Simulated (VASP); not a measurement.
Wanted: the native input for a VASP 6.6.1 run.

* Task: single point
* Functional: PBE
* Potentials or basis: VASP PAW PBE potentials, release 64 (Si, Bi_d, S)
* Cutoff: 520 eV
* k mesh: 12 × 12 × 4
* Occupations: gaussian, width 0.1 eV
* Spin: no spin polarisation
* Dipole correction: no
* Further INCAR settings: ALGO = Normal; EDIFF = 1e-06; NBANDS = 30

The structure of Si2Bi2S lies in POSCAR:

```
Si2Bi2S
1.0
    3.7674133330      0.0000000000      0.0000000000
   -1.8837066665      3.2626756529      0.0000000000
    0.0000000000      0.0000000000      9.6158764085
Si Bi S
2 2 1
Direct
    0.6666666667      0.3333333333      0.4464038757
    0.3333333333      0.6666666667      0.5535961243
    0.6666666667      0.3333333333      0.7911485817
    0.3333333333      0.6666666667      0.2088514183
    0.0000000000      0.0000000000      0.0000000000
```

The cell was generated, and may not be a known phase.

One way to write it, as run:

INCAR

```
SYSTEM = Si2Bi2S
PREC = Accurate
ENCUT = 520
EDIFF = 1E-6
ISMEAR = 0
SIGMA = 0.1
LREAL = .False.
LASPH = .True.
NELM = 80
ALGO = Normal
ISIF = 2
LWAVE = .False.
LCHARG = .True.
GGA = PE
LELF = .True.
LVHAR = .True.
NBANDS = 30
```

KPOINTS

```
regular mesh
0
Gamma
  12 12 4
  0 0 0
```

Potentials or basis: VASP PAW PBE potentials, release 64 (Si, Bi_d, S).

Launch:

```bash
$ cat potpaw_PBE.64/Si/POTCAR potpaw_PBE.64/Bi_d/POTCAR potpaw_PBE.64/S/POTCAR > POTCAR
$ mpirun -np 1 vasp_std > vasp.out
```

It gave:

```
Pressure               : -0.1 GPa
Largest force          : 0.007 eV/Å
Band gap on the k mesh : zero (bands 22 and 23 overlap by 2.53 eV)
```

Caveat: spin-orbit coupling is left out, which moves the levels of the heavy elements.

Run time: 6.1 min on 1 thread of Intel Xeon 8259CL (shared host), peak memory 0.36 GiB.
